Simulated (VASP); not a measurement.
# TePt (P6_3/mmc) in VASP: a series of runs

Runs on TePt. Level: PBEsol+D3(BJ). Tasks: single point.

Program: VASP 6.6.1. These are calculated values, not measurements. Logs are shortened: lines on timing, memory, paths and dates and some standing lists are left out, and cuts for length are marked.

**1. The cell of the first run**

The structure is hexagonal, space group P6_3/mmc (No. 194). The conventional cell has a = 4.147 Å, b = 4.147 Å, c = 5.494 Å, α = 90.00°, β = 90.00°, γ = 120.00°. Within 3.7 Å of Te (site symmetry -6m2) lie 6 Pt at 2.76 Å and 6 Te at 3.64 Å. Pt (site symmetry -3m) has 2 Pt at 2.75 Å and 6 Te at 2.76 Å within 3.6 Å.

**2. Single point, PBEsol+D3(BJ)**

The input, INCAR:

```
PREC = Accurate
ENCUT = 500
EDIFF = 1E-6
ISMEAR = 1
SIGMA = 0.2
LREAL = F
LASPH = T
NELM = 120
ALGO = Normal
ISIF = 2
LWAVE = F
LCHARG = F
GGA = PS
IVDW = 12
NBANDS = 24
GGA_COMPAT = F
```

The input, KPOINTS:

```
Automatic mesh
0
Gamma
  7 7 4
```

The input, POSCAR:

```
TePt
1.0
    4.1472221307      0.0000000000      0.0000000000
   -2.0736110654      3.5915992815      0.0000000000
    0.0000000000      0.0000000000      5.4939848513
Te Pt
2 2
Direct
    0.3333333333      0.6666666667      0.2500000000
    0.6666666667      0.3333333333      0.7500000000
    0.0000000000      0.0000000000      0.0000000000
    0.0000000000      0.0000000000      0.5000000000
```

Potentials or basis: VASP PAW PBE potentials, release 64 (Te, Pt).

Run with:

```sh
cat potpaw_PBE.64/Te/POTCAR potpaw_PBE.64/Pt/POTCAR > POTCAR
mpirun -np 1 vasp_std > vasp.out
```

OUTCAR:

```text
PREC = Accurate
   ENCUT = 500
   EDIFF = 1E-6
   ISMEAR = 1
   LREAL = F
   LASPH = T
   NELM = 120
   ISIF = 2
   GGA = PS
   IVDW = 12
 IVDW          = 12

 ion  position               nearest neighbor table
   1  0.333  0.667  0.250-   3 2.76   4 2.76   3 2.76   4 2.76   3 2.76   4 2.76   2 3.64   2 3.64
                             2 3.64   2 3.64   2 3.64   2 3.64
   2  0.667  0.333  0.750-   3 2.76   4 2.76   3 2.76   4 2.76   3 2.76   4 2.76   1 3.64   1 3.64
                             1 3.64   1 3.64   1 3.64   1 3.64
   3  0.000  0.000  0.000-   4 2.75   4 2.75   1 2.76   2 2.76   2 2.76   1 2.76   2 2.76   1 2.76

   4  0.000  0.000  0.500-   3 2.75   3 2.75   1 2.76   2 2.76   2 2.76   1 2.76   2 2.76   1 2.76

  LATTYP: Found a hexagonal cell.
 ALAT       =     4.1472221307
 C/A-ratio  =     1.3247385064

  Lattice vectors:

 A1 = (   4.1472221307,   0.0000000000,   0.0000000000)
 A2 = (  -2.0736110654,   3.5915992815,   0.0000000000)
 A3 = (   0.0000000000,   0.0000000000,   5.4939848513)

Analysis of symmetry for initial positions (statically):
=====================================================================
 Subroutine PRICEL returns:
 Original cell was already a primitive cell.

 Routine SETGRP: Setting up the symmetry group for a
 hexagonal supercell.

 Subroutine GETGRP returns: Found 24 space group operations
 (whereof 12 operations were pure point group operations)
 out of a pool of 24 trial point group operations.

The static configuration has the point symmetry D_3d.
 The point group associated with its full space group is D_6h.

Analysis of symmetry for dynamics (positions and initial velocities):
=====================================================================
 Subroutine PRICEL returns:
 Original cell was already a primitive cell.

 Routine SETGRP: Setting up the symmetry group for a
 hexagonal supercell.

 Subroutine GETGRP returns: Found 24 space group operations
 (whereof 12 operations were pure point group operations)
 out of a pool of 24 trial point group operations.

The dynamic configuration has the point symmetry D_3d.
 The point group associated with its full space group is D_6h.

 Subroutine INISYM returns: Found 24 space group operations
 (whereof 12 operations are pure point group operations),
 and found     1 'primitive' translations

----------------------------------------------------------------------------------------

                                     Primitive cell

  volume of cell :      81.8338

  direct lattice vectors                    reciprocal lattice vectors
     4.147222131  0.000000000  0.000000000     0.241125256  0.139213749  0.000000000
    -2.073611065  3.591599282  0.000000000     0.000000000  0.278427498  0.000000000
     0.000000000  0.000000000  5.493984851     0.000000000  0.000000000  0.182017247

  length of vectors
     4.147222131  4.147221751  5.493984851     0.278427472  0.278427498  0.182017247

  position of ions in fractional coordinates (direct lattice)
     0.333333333  0.666666667  0.250000000
     0.666666667  0.333333333  0.750000000
     0.000000000  0.000000000  0.000000000
     0.000000000  0.000000000  0.500000000

  ion indices of the primitive-cell ions
   primitive index   ion index
                 1           1
                 2           2
                 3           3
                 4           4

----------------------------------------------------------------------------------------

 KPOINTS: Automatic mesh

Automatic generation of k-mesh.
 Grid dimensions read from file:
 generate k-points for:    7    7    4

 Generating k-lattice:

  Cartesian coordinates                     Fractional coordinates (reciprocal lattice)
     0.034446465  0.019887678  0.000000000     0.142857143  0.000000000  0.000000000
     0.000000000  0.039775357  0.000000000     0.000000000  0.142857143  0.000000000
     0.000000000  0.000000000  0.045504312     0.000000000  0.000000000  0.250000000

  Length of vectors
     0.039775353  0.039775357  0.045504312

  Shift w.r.t. Gamma in fractional coordinates (k-lattice)
     0.000000000  0.000000000  0.000000000

 Subroutine IBZKPT returns following result:
 ===========================================

 Found     24 irreducible k-points:

 Following reciprocal coordinates:
            Coordinates               Weight
  0.000000  0.000000  0.000000      1.000000
  0.142857  0.000000  0.000000      6.000000
  0.285714 -0.000000  0.000000      6.000000
  0.428571 -0.000000  0.000000      6.000000
  0.142857  0.142857  0.000000      6.000000
  0.285714  0.142857  0.000000     12.000000
[... 16 lines left out ...]
  0.428571  0.142857  0.500000      6.000000
  0.285714  0.285714  0.500000      6.000000
   k-points           NKPTS =     24   k-points in BZ     NKDIM =     24   number of bands    NBANDS=     24
   number of dos      NEDOS =    301   number of ions     NIONS =      4
   total plane-waves  NPLWV =  36000
   dimension x,y,z NGX =    30 NGY =   30 NGZ =   40
   dimension x,y,z NGXF=    60 NGYF=   60 NGZF=   80
   ions per type =               2   2
   NGX,Y,Z   is equivalent  to a cutoff of  12.03, 12.03, 12.10 a.u.
   NGXF,Y,Z  is equivalent  to a cutoff of  24.05, 24.05, 24.21 a.u.
 SYSTEM =  unknown system
   PREC   = accura    normal or accurate (medium, high low for compatibility)
   ISTART =      0    job   : 0-new  1-cont  2-samecut
   ICHARG =      2    charge: 1-file 2-atom 10-const
   ISPIN  =      1    spin polarized calculation?
   LNONCOLLINEAR =      F non collinear calculations
   LSORBIT =      F    spin-orbit coupling
   LASPH  =      T    aspherical Exc in radial PAW
   ENCUT  =  500.0 eV  36.75 Ry    6.06 a.u.   7.56  7.56 10.02*2*pi/ulx,y,z
   NELM   =    120;   NELMIN=  2; NELMDL= -5     # of ELM steps
   EDIFF  = 0.1E-05   stopping-criterion for ELM
   LREAL  =      F    real-space projection
   EDIFFG = 0.1E-04   stopping-criterion for IOM
   NSW    =      0    number of steps for IOM
   IBRION =     -1    ionic relax: 0-MD 1-quasi-New 2-CG
   NFREE  =      0    steps in history (QN), initial steepest desc. (CG)
   ISIF   =      2    stress and relaxation
   ISYM   =      2    0-nonsym 1-usesym 2-fastsym
   POTIM  = 0.5000    time-step for ionic-motion
   TEBEG  =    0.0;   TEEND  =   0.0 temperature during run
   PSTRESS=    0.0 pullay stress
   NELECT =      32.0000    total number of electrons
   NUPDOWN=      -1.0000    fix difference up-down
   EMIN   =  10.00;   EMAX   =-10.00  energy-range for DOS
   EFERMI =   0.00;   METHOD = LEGACY
   ISMEAR =     1;   SIGMA  =   0.20  broadening in eV -4-tet -1-fermi 0-gaus
   EFERMI_NEDOS =   21; number of points for ismear=-14 and -15
   IALGO  =     38    algorithm
   IMIX   =      4    mixing-type and parameters
     AMIX     =   0.40;   BMIX     =  1.00
     AMIX_MAG =   1.60;   BMIX_MAG =  1.00
  volume/ion in A,a.u.               =      20.46       138.06
  Fermi-wavevector in a.u.,A,eV,Ry     =   1.197146  2.262279 19.499320  1.433160
  Thomas-Fermi vector in A             =   2.333069
   LORBIT       =      0    0 simple, 1 ext, 2 COOP (PROOUT), +10 PAW based schemes
   GGA     = PS    functional components
   LHFCALC =     F    Hartree Fock is set to
   AEXX    =    0.0000 exact exchange contribution
   IVDW    =    12    specifies the selected vdW correction
   LEPSILON=     F    determine dielectric tensor
   LRPA    =     F    only Hartree local field effects (RPA)
 non-spin polarized calculation
 Methfessel and Paxton  Order N= 1 SIGMA  =   0.20
  energy-cutoff  :      500.00
  volume of cell :       81.83
 maximum number of plane-waves:      2107
 NGX is ok and might be reduce to    30

 number of electron      32.0000000 magnetization

 Free energy of the ion-electron system (eV)
  ---------------------------------------------------
  ext. energy  EPLUGINS =         0.00000000
  ---------------------------------------------------
  free energy    TOTEN  =       -21.77379098 eV

  energy without entropy =      -21.76960387  energy(sigma->0) =      -21.77239528

 E-fermi :  10.1401     XC(G=0): -11.6013

 val. band max:       10.1016769321   @ k =   0.1429   0.1429   0.0000
 cond. band min:      10.1419820049   @ k =   0.4286   0.1429   0.2500
 fundamental gap:      0.0403050728
 Fermi energy:        10.1400543687

 k-point     1 :       0.0000    0.0000    0.0000
  band No.  band energies     occupation
      1      -4.2451      2.00000
      2      -1.2501      2.00000
      3       2.5700      2.00000
      4       3.7305      2.00000
      5       3.7305      2.00000
      6       4.3351      2.00000
[... 16 lines left out ...]
     23      17.7773      0.00000
     24      17.7773      0.00000

 k-point     2 :       0.1429    0.0000    0.0000
  band No.  band energies     occupation
      1      -4.0293      2.00000
      2      -1.3824      2.00000
      3       2.8552      2.00000
      4       3.8020      2.00000
      5       4.0146      2.00000
      6       4.2002      2.00000
[... 16 lines left out ...]
     23      15.7809      0.00000
     24      16.8371      0.00000

 k-point     3 :       0.2857   -0.0000    0.0000
  band No.  band energies     occupation
      1      -3.4324      2.00000
      2      -1.6806      2.00000
      3       3.3373      2.00000
      4       3.6487      2.00000
      5       3.9243      2.00000
      6       4.6292      2.00000
[... 16 lines left out ...]
     23      16.2983      0.00000
     24      17.6447      0.00000

 k-point     4 :       0.4286   -0.0000    0.0000
  band No.  band energies     occupation
      1      -2.6559      2.00000
      2      -2.0568      2.00000
      3       2.2091      2.00000
      4       3.9547      2.00000
      5       4.4941      2.00000
      6       4.6445      2.00000
[... 16 lines left out ...]
     23      18.0807      0.00000
     24      19.2263      0.00000

 k-point     5 :       0.1429    0.1429    0.0000
  band No.  band energies     occupation
      1      -3.6217      2.00000
      2      -1.5891      2.00000
      3       3.4013      2.00000
      4       3.7168      2.00000
      5       3.8928      2.00000
      6       4.4617      2.00000
[... 16 lines left out ...]
     23      16.4534      0.00000
     24      16.4991      0.00000

 k-point     6 :       0.2857    0.1429    0.0000
  band No.  band energies     occupation
      1      -2.9275      2.00000
      2      -1.8757      2.00000
      3       2.6510      2.00000
      4       3.8594      2.00000
      5       4.3267      2.00000
      6       4.3643      2.00000
[... 16 lines left out ...]
     23      16.7012      0.00000
     24      18.5748      0.00000
[... 379 lines left out ...]
 k-point    21 :       0.1429    0.1429    0.5000
  band No.  band energies     occupation
      1      -2.7402      2.00000
      2      -2.7402      2.00000
      3       3.5423      2.00000
      4       3.5423      2.00000
      5       4.7063      2.00000
      6       4.7063      2.00000
[... 16 lines left out ...]
     23      17.1520      0.00000
     24      17.1520      0.00000

 k-point    22 :       0.2857    0.1429    0.5000
  band No.  band energies     occupation
      1      -2.3755      2.00000
      2      -2.3755      2.00000
      3       3.1017      2.00000
      4       3.1017      2.00000
      5       4.5715      2.00000
      6       4.5715      2.00000
[... 16 lines left out ...]
     23      17.7035      0.00000
     24      17.7035      0.00000

 k-point    23 :       0.4286    0.1429    0.5000
  band No.  band energies     occupation
      1      -2.1944      2.00000
      2      -2.1944      2.00000
      3       2.9582      2.00000
      4       2.9582      2.00000
      5       4.4950      2.00000
      6       4.4950      2.00000
[... 16 lines left out ...]
     23      17.9181      0.00000
     24      17.9181      0.00000

 k-point    24 :       0.2857    0.2857    0.5000
  band No.  band energies     occupation
      1      -2.1603      2.00000
      2      -2.1603      2.00000
      3       3.2953      2.00000
      4       3.2953      2.00000
      5       4.0530      2.00000
      6       4.0530      2.00000
[... 16 lines left out ...]
     23      18.2120      0.00000
     24      18.2120      0.00000

------------------------ aborting loop because EDIFF is reached ----------------------------------------

 Edisp (eV)   -2.45614

 E8    (eV) :    -1.6739

  FORCE on cell =-STRESS in cart. coord.  units (eV):
  Direction    XX          YY          ZZ          XY          YZ          ZX
  --------------------------------------------------------------------------------------
  -------------------------------------------------------------------------------------
  Total       1.17936     1.17936     0.39245    -0.00000    -0.00000     0.00000
  in kB      23.09007    23.09006     7.68351    -0.00000    -0.00000     0.00000
  external pressure =       17.95 kB  Pullay stress =        0.00 kB

 VOLUME and BASIS-vectors are now :
 -----------------------------------------------------------------------------
  energy-cutoff  :      500.00
  volume of cell :       81.83
      direct lattice vectors                 reciprocal lattice vectors
     4.147222131  0.000000000  0.000000000     0.241125256  0.139213749  0.000000000
    -2.073611065  3.591599282  0.000000000     0.000000000  0.278427498  0.000000000
     0.000000000  0.000000000  5.493984851     0.000000000  0.000000000  0.182017247

 POSITION                                       TOTAL-FORCE (eV/Angst)
 -----------------------------------------------------------------------------------
     -0.00000      2.39440      1.37350         0.000000     -0.000000      0.000000
      2.07361      1.19720      4.12049        -0.000000      0.000000      0.000000
      0.00000      0.00000      0.00000         0.000000      0.000000      0.000000
      0.00000      0.00000      2.74699         0.000000      0.000000      0.000000
 -----------------------------------------------------------------------------------
    total drift:                               -0.000000      0.000000      0.000000

  FREE ENERGIE OF THE ION-ELECTRON SYSTEM (eV)
  ---------------------------------------------------
  free  energy   TOTEN  =       -24.2299313984 eV

  energy  without entropy=      -24.2257442933  energy(sigma->0) =      -24.22853570
```

Wall time 42 s (1 thread of Intel Xeon 8481C, shared host); peak memory 0.21 GiB.

Results:

```yaml
Free_energy: -24.2299 eV
Pressure: 1.8 GPa
Band_gap_on_the_k_mesh: zero (bands 16 and 17 overlap by 1.38 eV)
Dispersion_energy_per_atom: -0.614 eV
```

Stress tensor (GPa, compression positive):
```
2.31 0.00 0.00
0.00 2.31 0.00
0.00 0.00 0.77
```

Levels at points of the mesh, in eV from the Fermi level:
| k point | band 12 | band 13 | band 14 | band 15 | band 16 | band 17 | band 18 | band 19 | band 20 | band 21 |
| --- | --- | --- | --- | --- | --- | --- | --- | --- | --- | --- |
| (0.00, 0.00, 0.00) | -1.99 | -1.60 | -1.60 | 0.36 | 0.70 | 1.66 | 2.07 | 2.49 | 2.49 | 4.61 |
| (0.00, 0.00, 0.50) | -3.54 | -2.54 | -2.54 | 1.16 | 1.16 | 1.16 | 1.16 | 4.34 | 4.34 | 5.52 |

Caveat: three body term missing; the PAW data sets were made with another functional, which shifts forces and pressure a little; spin-orbit coupling is left out, which moves the levels of the heavy elements.

**3. Single point, PBEsol+D3(BJ)**

This run uses another cell than the first one, of 18.86 Å³/atom.

The input, INCAR:

```
ALGO     = Normal         # electronic algorithm
EDIFF    = 1E-6           # SCF threshold, eV
ENCUT    = 500            # plane-wave cutoff, eV
GGA      = PS             # functional
GGA_COMPAT= False        
ISIF     = 2              # what is computed and relaxed
ISMEAR   = 1              # smearing method
IVDW     = 12             # dispersion correction
LASPH    = True           # aspherical terms in the spheres
LCHARG   = False          # write CHGCAR
LREAL    = False          # projectors in reciprocal space
LWAVE    = False          # write WAVECAR
NBANDS   = 24             # bands
NELM     = 120            # most SCF steps
PREC     = Accurate       # precision mode
SIGMA    = 0.2            # smearing width, eV
```

The input, KPOINTS:

```
k-points
0
Gamma
  7 7 4
```

The input, POSCAR:

```
TePt
1.0
    4.0365763547      0.0000000000      0.0000000000
   -2.0182881774      3.4957772404      0.0000000000
    0.0000000000      0.0000000000      5.3474081313
Te Pt
2 2
Direct
    0.3333333333      0.6666666667      0.2500000000
    0.6666666667      0.3333333333      0.7500000000
    0.0000000000      0.0000000000      0.0000000000
    0.0000000000      0.0000000000      0.5000000000
```

Potentials or basis: VASP PAW PBE potentials, release 64 (Te, Pt).

Run with:

```sh
cat potpaw_PBE.64/Te/POTCAR potpaw_PBE.64/Pt/POTCAR > POTCAR
mpirun -np 1 vasp_std > vasp.out
```

Run time: 37 s. Hardware: 1 thread of Intel Xeon (Emerald Rapids), shared host; peak memory 0.21 GiB.

It converged, with:

| Property | Result |
| --- | --- |
| Free energy | -23.8614 eV |
| Pressure | 17.9 GPa |
| Band gap on the k mesh | zero (bands 16 and 17 overlap by 1.43 eV) |
| Dispersion energy per atom | -0.666 eV |

Stress tensor (GPa, compression positive):
```
18.01  0.00  0.00
 0.00 18.01  0.00
 0.00  0.00 17.56
```

Levels at points of the mesh, in eV from the Fermi level:
```csv
k point,band 13,band 14,band 15,band 16,band 17,band 18,band 19,band 20
"(0.00, 0.00, 0.00)",-1.81,-1.81,0.35,0.77,1.37,2.71,2.73,2.73
"(0.00, 0.00, 0.50)",-2.69,-2.69,1.24,1.24,1.24,1.24,4.53,4.53
```

Caveat: three body term missing; the cell stands under pressure; the PAW data sets were made with another functional, which shifts forces and pressure a little; spin-orbit coupling is left out, which moves the levels of the heavy elements.

**4. Single point, PBEsol+D3(BJ)**

This run uses another cell than the first one, of 19.40 Å³/atom.

The input, INCAR:

```
SYSTEM = TePt
PREC = Accurate ; ENCUT = 500
EDIFF = 1E-6 ; ISMEAR = 1
SIGMA = 0.2 ; LREAL = .FALSE.
LASPH = .TRUE. ; NELM = 120
ALGO = Normal ; ISIF = 2
LWAVE = .FALSE. ; LCHARG = .FALSE.
GGA = PS ; IVDW = 12
NBANDS = 24 ; GGA_COMPAT = .FALSE.
```

The input, KPOINTS:

```
Automatic mesh
0
G
  7 7 4
  0 0 0
```

The input, POSCAR:

```
TePt
1.0
    4.0741280586      0.0000000000      0.0000000000
   -2.0370640293      3.5282979660      0.0000000000
    0.0000000000      0.0000000000      5.3971543194
Te Pt
2 2
Direct
    0.3333333333      0.6666666667      0.2500000000
    0.6666666667      0.3333333333      0.7500000000
    0.0000000000      0.0000000000      0.0000000000
    0.0000000000      0.0000000000      0.5000000000
```

Run with:

```sh
cat potpaw_PBE.64/Te/POTCAR potpaw_PBE.64/Pt/POTCAR > POTCAR
mpirun -np 1 vasp_std > vasp.out
```

Run time: 35 s. Hardware: 1 thread of Intel Xeon (Emerald Rapids), shared host; peak memory 0.21 GiB.

It converged, with:

- Free energy: -24.0568 eV
- Pressure: 11.7 GPa
- Band gap on the k mesh: zero (bands 16 and 17 overlap by 1.42 eV)
- Dispersion energy per atom: -0.648 eV

Stress tensor (GPa, compression positive):
```
11.97  0.00  0.00
 0.00 11.97  0.00
 0.00  0.00 11.07
```

Levels at points of the mesh, in eV from the Fermi level:
```csv
k point,band 13,band 14,band 15,band 16,band 17,band 18,band 19,band 20
"(0.00, 0.00, 0.00)",-1.74,-1.74,0.36,0.75,1.48,2.48,2.65,2.65
"(0.00, 0.00, 0.50)",-2.64,-2.64,1.22,1.22,1.22,1.22,4.50,4.50
```

Caveat: three body term missing; the cell stands under pressure; the PAW data sets were made with another functional, which shifts forces and pressure a little; spin-orbit coupling is left out, which moves the levels of the heavy elements.

[end of part 1 of 2]

The gap in the log of VASP goes by the Fermi energy; the results here count the filled bands.